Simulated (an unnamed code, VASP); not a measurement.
**One calculation of TaS2, two programs**

Contents of INCAR:

```
SYSTEM = TaS2
PREC = Accurate
ENCUT = 400
EDIFF = 1E-6
ISMEAR = 0
SIGMA = 0.04
LREAL = .FALSE.
LASPH = .TRUE.
NELM = 120
ALGO = Normal
ISIF = 2
LWAVE = .FALSE.
LCHARG = .TRUE.
LDIPOL = .TRUE.
IDIPOL = 3
DIPOL = 0.5 0.5 0.368
GGA = PS
IVDW = 12
LELF = .TRUE.
LVHAR = .TRUE.
LVACPOTAV = .TRUE.
NBANDS = 18
GGA_COMPAT = .FALSE.
NELMDL = -8
```

File KPOINTS:

```
Automatic mesh
0
G
  12 12 1
  0 0 0
```

POSCAR

```
TaS2
1.0
    3.2277828047      0.0000000000      0.0000000000
   -1.6138914023      2.7953419068      0.0000000000
    0.0000000000      0.0000000000     24.5200000000
S Ta
2 1
Direct
    0.6666666667      0.3333333333      0.3041032155
    0.6666666667      0.3333333333      0.4326713237
    0.3333333333      0.6666666667      0.3687121482
```

Input for the unnamed code:

```yaml
crystal:
  lattice:
    - [3.2277828047, 0.0, 0.0]
    - [-1.6138914023, 2.7953419068, 0.0]
    - [0.0, 0.0, 24.52]
  atoms:
    - { symbol: S, position: [0.6666666667, 0.3333333333, 0.3041032155] }
    - { symbol: Ta, position: [0.3333333333, 0.6666666667, 0.3687121482] }
    - { symbol: S, position: [0.6666666667, 0.3333333333, 0.4326713237] }
basis:
  ecutwfc: 420
kpoints:
  mp_grid: { grid: [12, 12, 1] }
hamiltonian:
  xc: pbesol
  dispersion: d3bj
  pseudopotentials: { kind: paw, paw: { folder: soft_1 } }
scf:
  occupations: { method: gaussian, width: 0.04 }
  n_extra_bands: 7
  max_iter: 160
output:
  forces: true
  eigenvalues: true
efield:
  axis: 3
  dipole_correction: true
```

Alike in both runs: task single point; functional PBEsol; dispersion D3(BJ); k mesh 12 × 12 × 1; occupations gaussian, width 0.04 eV; no spin polarisation.

|  | VASP | unnamed code |
| --- | --- | --- |
| version | VASP 6.6.1 | unnamed code |
| potentials or method | VASP PAW PBE potentials, release 64 (S, Ta_pv), cutoff 400 eV | scalar-relativistic, plane waves, PAW |
| valence electrons in the cell | 23 | 25 |

VASP gave:

- gap on the k mesh at the Fermi level (eV): none
- rms of the force components (eV/Å): 0.087

Estimate the unnamed code's values.

gap on the k mesh at the Fermi level (eV): none; rms of the force components (eV/Å): 0.085.

VASP's potentials were made for PBE, not for PBEsol, and the unnamed code warns of the same on its side. A gap of «none» marks a metal or a gap that the smearing closes. VASP's potentials hold 23 valence electrons a cell and the unnamed code's 25, so a difference there can come from the potentials and not from the codes.

Spin-orbit coupling is off throughout.

Time and hardware:

- unnamed code: 3.9 s of wall time on 2 threads of an Arm Neoverse V1, started by `dft run input.yaml --threads 2 --pin off --max-ram 5120MiB --backend cpu --events-out ev --progress --plain --runs-dir out`.

Each time is that of a single run on a host shared with other jobs, which can slow it. A run may also have computed things that aren't shown. The unnamed code was a development build. These times show the scale of the cost.
